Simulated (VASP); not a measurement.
## Cr: single point with r2SCAN

Cr:

```
Cr
1.0
     2.31766    0.00000    0.00000
     0.00000    2.31766    0.00000
     0.00000    0.00000    2.31766
Cr
1
Direct
  0.00000 0.00000 0.00000
```

This isn't the form of Cr at room conditions, which is bcc.

```yaml
Program: VASP 6.6.1
Task: single point
Functional: r2SCAN
Potentials_or_basis: VASP PAW PBE potentials, release 64 (Cr_pv)
Cutoff: 550 eV
k_mesh: 22 × 22 × 22
Occupations: fermi-dirac, width 0.1 eV
Spin: no spin polarisation
```

The pressure is 1.7 GPa and the band gap on the k mesh is zero (bands 6 and 7 overlap by 2.01 eV).

Levels at points of the mesh, in eV from the Fermi level:
```tsv
k point	band 4	band 5	band 6	band 7	band 8	band 9
(0.00, 0.00, 0.00)	-8.01	-3.63	-3.63	2.79	2.79	2.79
(0.50, 0.00, 0.00)	-3.43	-2.79	-0.98	0.69	0.69	2.97
(0.50, 0.50, 0.00)	-4.91	-1.97	1.15	1.15	3.66	3.82
(0.50, 0.50, 0.50)	-3.07	-3.07	-3.07	3.66	3.93	3.93
```

It took 94 s on 1 thread of Intel Xeon 8481C (shared host), peak memory 0.17 GiB.

Caveat: the PAW data sets were made with another functional, which shifts forces and pressure a little; the run has no spin polarisation. Spin polarisation is off, so any magnetic state and its effect on volume and gap are missing.
